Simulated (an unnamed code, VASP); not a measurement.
Pt in VASP and in the unnamed code

INCAR

```
SYSTEM = Pt
PREC = Accurate
ENCUT = 520
EDIFF = 1E-6
ISMEAR = 0
SIGMA = 0.1
LREAL = .FALSE.
LASPH = .TRUE.
NELM = 80
ALGO = Fast
ISIF = 2
LWAVE = .FALSE.
LCHARG = .FALSE.
GGA = PE
NBANDS = 17
```

File KPOINTS:

```
Automatic mesh
0
G
  18 18 14
  0 0 0
```

The input POSCAR:

```
Pt
1.0
    2.0049056044      2.0049056044      0.0000000000
   -2.0049056044      2.0049056044      0.0000000000
    0.0000000000      0.0000000000      4.0098112088
Pt
2
Direct
    0.0000000000      0.0000000000      0.0000000000
    0.5000000000      0.5000000000      0.5000000000
```

Input for the unnamed code:

```yaml
crystal:
  lattice:
    - [2.0049056044, 2.0049056044, 0.0]
    - [-2.0049056044, 2.0049056044, 0.0]
    - [0.0, 0.0, 4.0098112088]
  atoms:
    - { symbol: Pt, position: [0.0, 0.0, 0.0] }
    - { symbol: Pt, position: [0.5, 0.5, 0.5] }
basis:
  ecutwfc: 420
kpoints:
  mp_grid: { grid: [18, 18, 14] }
hamiltonian:
  xc: pbe
scf:
  occupations: { method: gaussian, width: 0.1 }
output:
  forces: true
  stress: true
  eigenvalues: true
```

Change from the starting cell: equal strain along all axes, cell held, atoms relaxed: +1.0 %.

Alike in both runs: task single point; functional PBE; k mesh 18 × 18 × 14; occupations gaussian, width 0.1 eV; no spin polarisation.

```csv
,VASP,unnamed code
version,VASP 6.6.1,unnamed code
potentials or method,"VASP PAW PBE potentials, release 64 (Pt)","scalar-relativistic, plane waves, PAW"
plane-wave cutoff (eV),520,420
valence electrons in the cell,20,36
```

|  | VASP | unnamed code | unnamed code less VASP |
| --- | --- | --- | --- |
| gap on the k mesh at the Fermi level (eV) | none | none | - |
| pressure (GPa) | -7.3 | -6.9 | +0.43 |

A gap of «none» marks a metal or a gap that the smearing closes. The functional is the same, so the differences come from potentials, cutoffs and numerics. VASP's potentials hold 20 valence electrons a cell and the unnamed code's 36, so a difference there can come from the potentials and not from the codes.

Neither program's run includes spin-orbit coupling.

Cost of the runs:

- unnamed code: 12 s of wall time on 1 thread of an Arm Neoverse V2, started by `dft run input.yaml --threads 1 --pin off --max-ram 2560MiB --backend cpu --events-out ev --progress --plain --runs-dir out`.

Each run was timed once on a host shared with other jobs, which can slow it. A time includes anything else that the run computed. The unnamed code was a development build.
